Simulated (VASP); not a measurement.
# Sc (Fm-3m) in VASP: electric field gradients with LDA

Aim: the electric field gradients of Sc with LDA.

Everything below comes from runs of VASP 6.6.1. Logs are shortened: lines on timing, memory, paths and dates and some standing lists are left out, and cuts for length are marked.

## (1) The cell of the first run

It takes space group Fm-3m (No. 225, cubic). The conventional cell has a = 4.619 Å, b = 4.619 Å, c = 4.619 Å, α = 90.00°, β = 90.00°, γ = 90.00°. Sc (site symmetry m-3m) has 12 Sc at 3.27 Å within 4.3 Å.

## (2) Electric field gradients, LDA

Input file INCAR:

```
PREC = Accurate
ENCUT = 520
EDIFF = 1E-8
ISMEAR = -1
SIGMA = 0.03
LREAL = False
LASPH = True
NELM = 80
ALGO = Normal
ISIF = 2
LWAVE = False
LCHARG = False
GGA = CA
LEFG = True
NBANDS = 12
```

Input file KPOINTS:

```
Automatic mesh
0
Gamma
  13 13 13
```

Input file POSCAR:

```
Sc
1.0
    0.0000000000      2.3097180993      2.3097180993
    2.3097180993      0.0000000000      2.3097180993
    2.3097180993      2.3097180993      0.0000000000
Sc
1
Direct
    0.0000000000      0.0000000000      0.0000000000
```

Potentials or basis: VASP PAW LDA potentials, release 64 (Sc_sv).

Started as:

```sh
> cat potpaw_LDA.64/Sc_sv/POTCAR > POTCAR
> mpirun -np 1 vasp_std > vasp.out
```

OUTCAR:

```text
PREC = Accurate
   ENCUT = 520
   EDIFF = 1E-8
   ISMEAR = -1
   LREAL = False
   LASPH = True
   NELM = 80
   ISIF = 2
   GGA = CA

 ion  position               nearest neighbor table
   1  0.000  0.000  0.000-

  LATTYP: Found a face centered cubic cell.
 ALAT       =     4.6194361986

  Lattice vectors:

 A1 = (   0.0000000000,   2.3097180993,   2.3097180993)
 A2 = (   2.3097180993,   0.0000000000,   2.3097180993)
 A3 = (   2.3097180993,   2.3097180993,   0.0000000000)

Analysis of symmetry for initial positions (statically):
=====================================================================
 Subroutine PRICEL returns:
 Original cell was already a primitive cell.

 Routine SETGRP: Setting up the symmetry group for a
 face centered cubic supercell.

 Subroutine GETGRP returns: Found 48 space group operations
 (whereof 48 operations were pure point group operations)
 out of a pool of 48 trial point group operations.

The static configuration has the point symmetry O_h .

Analysis of symmetry for dynamics (positions and initial velocities):
=====================================================================
 Subroutine PRICEL returns:
 Original cell was already a primitive cell.

 Routine SETGRP: Setting up the symmetry group for a
 face centered cubic supercell.

 Subroutine GETGRP returns: Found 48 space group operations
 (whereof 48 operations were pure point group operations)
 out of a pool of 48 trial point group operations.

The dynamic configuration has the point symmetry O_h .

 Subroutine INISYM returns: Found 48 space group operations
 (whereof 48 operations are pure point group operations),
 and found     1 'primitive' translations

----------------------------------------------------------------------------------------

                                     Primitive cell

  volume of cell :      24.6438

  direct lattice vectors                    reciprocal lattice vectors
     0.000000000  2.309718099  2.309718099    -0.216476634  0.216476634  0.216476634
     2.309718099  0.000000000  2.309718099     0.216476634 -0.216476634  0.216476634
     2.309718099  2.309718099  0.000000000     0.216476634  0.216476634 -0.216476634

  length of vectors
     3.266434661  3.266434661  3.266434661     0.374948529  0.374948529  0.374948529

  position of ions in fractional coordinates (direct lattice)
     0.000000000  0.000000000  0.000000000

  ion indices of the primitive-cell ions
   primitive index   ion index
                 1           1

----------------------------------------------------------------------------------------

 KPOINTS: Automatic mesh

Automatic generation of k-mesh.
 Grid dimensions read from file:
 generate k-points for:   13   13   13

 Generating k-lattice:

  Cartesian coordinates                     Fractional coordinates (reciprocal lattice)
    -0.016652049  0.016652049  0.016652049     0.076923077  0.000000000  0.000000000
     0.016652049 -0.016652049  0.016652049     0.000000000  0.076923077  0.000000000
     0.016652049  0.016652049 -0.016652049     0.000000000  0.000000000  0.076923077

  Length of vectors
     0.028842195  0.028842195  0.028842195

  Shift w.r.t. Gamma in fractional coordinates (k-lattice)
     0.000000000  0.000000000  0.000000000

 Subroutine IBZKPT returns following result:
 ===========================================

 Found     84 irreducible k-points:

 Following reciprocal coordinates:
            Coordinates               Weight
  0.000000  0.000000  0.000000      1.000000
  0.076923  0.000000  0.000000      8.000000
  0.153846  0.000000  0.000000      8.000000
  0.230769  0.000000  0.000000      8.000000
  0.307692  0.000000  0.000000      8.000000
  0.384615  0.000000  0.000000      8.000000
[... 16 lines left out ...]
  0.384615  0.153846  0.000000     24.000000
  0.461538  0.153846  0.000000     24.000000
 [... further k-points ...]
   k-points           NKPTS =     84   k-points in BZ     NKDIM =     84   number of bands    NBANDS=     12
   number of dos      NEDOS =    301   number of ions     NIONS =      1
   total plane-waves  NPLWV =  13824
   dimension x,y,z NGX =    24 NGY =   24 NGZ =   24
   dimension x,y,z NGXF=    48 NGYF=   48 NGZF=   48
   ions per type =               1
   NGX,Y,Z   is equivalent  to a cutoff of  12.21, 12.21, 12.21 a.u.
   NGXF,Y,Z  is equivalent  to a cutoff of  24.43, 24.43, 24.43 a.u.
 SYSTEM =  unknown system
   PREC   = accura    normal or accurate (medium, high low for compatibility)
   ISTART =      0    job   : 0-new  1-cont  2-samecut
   ICHARG =      2    charge: 1-file 2-atom 10-const
   ISPIN  =      1    spin polarized calculation?
   LNONCOLLINEAR =      F non collinear calculations
   LSORBIT =      F    spin-orbit coupling
   LASPH  =      T    aspherical Exc in radial PAW
   ENCUT  =  520.0 eV  38.22 Ry    6.18 a.u.   6.07  6.07  6.07*2*pi/ulx,y,z
   NELM   =     80;   NELMIN=  2; NELMDL= -5     # of ELM steps
   EDIFF  = 0.1E-07   stopping-criterion for ELM
   LREAL  =      F    real-space projection
   EDIFFG = 0.1E-06   stopping-criterion for IOM
   NSW    =      0    number of steps for IOM
   IBRION =     -1    ionic relax: 0-MD 1-quasi-New 2-CG
   NFREE  =      0    steps in history (QN), initial steepest desc. (CG)
   ISIF   =      2    stress and relaxation
   ISYM   =      2    0-nonsym 1-usesym 2-fastsym
   POTIM  = 0.5000    time-step for ionic-motion
   TEBEG  =    0.0;   TEEND  =   0.0 temperature during run
   PSTRESS=    0.0 pullay stress
   NELECT =      11.0000    total number of electrons
   NUPDOWN=      -1.0000    fix difference up-down
   EMIN   =  10.00;   EMAX   =-10.00  energy-range for DOS
   EFERMI =   0.00;   METHOD = LEGACY
   ISMEAR =    -1;   SIGMA  =   0.03  broadening in eV -4-tet -1-fermi 0-gaus
   EFERMI_NEDOS =   21; number of points for ismear=-14 and -15
   IALGO  =     38    algorithm
   IMIX   =      4    mixing-type and parameters
     AMIX     =   0.40;   BMIX     =  1.00
     AMIX_MAG =   1.60;   BMIX_MAG =  1.00
  volume/ion in A,a.u.               =      24.64       166.30
  Fermi-wavevector in a.u.,A,eV,Ry     =   1.251133  2.364298 21.297653  1.565333
  Thomas-Fermi vector in A             =   2.385095
   LORBIT       =      0    0 simple, 1 ext, 2 COOP (PROOUT), +10 PAW based schemes
   GGA     = CA    functional components
   LHFCALC =     F    Hartree Fock is set to
   AEXX    =    0.0000 exact exchange contribution
   IVDW    =     0    specifies the selected vdW correction
   LEPSILON=     F    determine dielectric tensor
   LRPA    =     F    only Hartree local field effects (RPA)
 non-spin polarized calculation
  energy-cutoff  :      520.00
  volume of cell :       24.64
 maximum number of plane-waves:       676
   NGX = 13   NGY = 13   NGZ = 13

 number of electron      10.9999999 magnetization

 Free energy of the ion-electron system (eV)
  ---------------------------------------------------
  ext. energy  EPLUGINS =         0.00000000
  ---------------------------------------------------
  free energy    TOTEN  =        -6.65175965 eV

  energy without entropy =       -6.64579219  energy(sigma->0) =       -6.64877592

 E-fermi :   3.5281     XC(G=0): -10.1399

 val. band max:        3.5174349406   @ k =  -0.4615   0.3077   0.1538
 cond. band min:       3.5299273665   @ k =   0.4615   0.1538   0.0000
 fundamental gap:      0.0124924260
 Fermi energy:         3.5281255297

 k-point     1 :       0.0000    0.0000    0.0000
  band No.  band energies     occupation
      1     -45.3011      2.00000
      2     -24.0521      2.00000
      3     -24.0521      2.00000
      4     -24.0521      2.00000
      5      -1.6192      2.00000
      6       5.0490      0.00000
      7       5.0490      0.00000
      8       5.0490      0.00000
      9       6.4197      0.00000
     10       6.4197      0.00000
     11      16.1308      0.00000
     12      19.4363      0.00000

 k-point     2 :       0.0769    0.0000    0.0000
  band No.  band energies     occupation
      1     -45.2975      2.00000
      2     -24.0764      2.00000
      3     -24.0553      2.00000
      4     -24.0553      2.00000
      5      -1.4687      2.00000
      6       4.9406      0.00000
      7       5.1044      0.00000
      8       5.1044      0.00000
      9       6.3819      0.00000
     10       6.3819      0.00000
     11      16.2575      0.00000
     12      18.3064      0.00000
[... 316 lines left out ...]
 k-point    24 :       0.4615    0.1538    0.0000
  band No.  band energies     occupation
      1     -45.2364      2.00000
      2     -24.4098      2.00000
      3     -24.1507      2.00000
      4     -24.1272      2.00000
      5       1.8401      2.00000
      6       3.5299      0.96998
      7       4.6239      0.00000
      8       5.3798      0.00000
      9       7.3594      0.00000
     10       7.4521      0.00000
     11      10.8296      0.00000
     12      15.5625      0.00000

 [... further k-points ...]

------------------------ aborting loop because EDIFF is reached ----------------------------------------

  FORCE on cell =-STRESS in cart. coord.  units (eV):
  Direction    XX          YY          ZZ          XY          YZ          ZX
  --------------------------------------------------------------------------------------
  -------------------------------------------------------------------------------------
  Total       -0.7481403     -0.7481403     -0.7481403      0.0000000      0.0000000     -0.0000000
  in kB      -48.6392282    -48.6392282    -48.6392282      0.0000000      0.0000000     -0.0000000
  external PRESSURE =     -48.6392282 kB  Pullay stress =       0.0000000 kB

 VOLUME and BASIS-vectors are now :
 -----------------------------------------------------------------------------
  energy-cutoff  :      520.00
  volume of cell :       24.64
      direct lattice vectors                 reciprocal lattice vectors
     0.000000000  2.309718099  2.309718099    -0.216476634  0.216476634  0.216476634
     2.309718099  0.000000000  2.309718099     0.216476634 -0.216476634  0.216476634
     2.309718099  2.309718099  0.000000000     0.216476634  0.216476634 -0.216476634

 POSITION                                       TOTAL-FORCE (eV/Angst)
 -----------------------------------------------------------------------------------
      0.00000      0.00000      0.00000        -0.000000     -0.000000     -0.000000
 -----------------------------------------------------------------------------------
    total drift:                                0.000000     -0.000000     -0.000000

  FREE ENERGIE OF THE ION-ELECTRON SYSTEM (eV)
  ---------------------------------------------------
  free  energy   TOTEN  =        -6.6517596492 eV

  energy  without entropy=       -6.6457921891  energy(sigma->0) =       -6.64877592

 Electric field gradients (V/A^2)
---------------------------------------------------------------------
 ion       V_xx      V_yy      V_zz      V_xy      V_xz      V_yz
---------------------------------------------------------------------
   1       0.000    -0.000     0.000    -0.001    -0.001    -0.001
---------------------------------------------------------------------

 Electric field gradients after diagonalization (V/A^2)
 (convention: |V_zz| > |V_xx| > |V_yy|)
----------------------------------------------------------------------
 ion       V_xx      V_yy      V_zz     asymmetry (V_yy - V_xx)/ V_zz
----------------------------------------------------------------------
   1       0.001     0.001    -0.001       0.000
----------------------------------------------------------------------

           NMR quadrupolar parameters

 Cq : quadrupolar parameter    Cq=e*Q*V_zz/h
 eta: asymmetry parameters     (V_yy - V_xx)/ V_zz
 Q  : nuclear electric quadrupole moment in mb (millibarn)
----------------------------------------------------------------------
 ion       Cq(MHz)       eta       Q (mb)
----------------------------------------------------------------------
   1      -0.000       0.000       1.000
----------------------------------------------------------------------
```

Wall time 6 s (1 thread of Intel Xeon 6975P-C (Granite Rapids), shared host); peak memory 0.14 GiB.

What came out:

| Item | Value |
| --- | --- |
| Free energy | -6.6518 eV |
| Pressure | -4.9 GPa |

Levels at points of the mesh, in eV from the Fermi level:
```
           k point  band 3  band 4  band 5  band 6  band 7  band 8
(0.00, 0.00, 0.00)  -27.58  -27.58   -5.15    1.52    1.52    1.52
```

Caveat: without QUAD_EFG the Cq values of the log hold for a quadrupole moment of 1 mb, not for the nuclei.
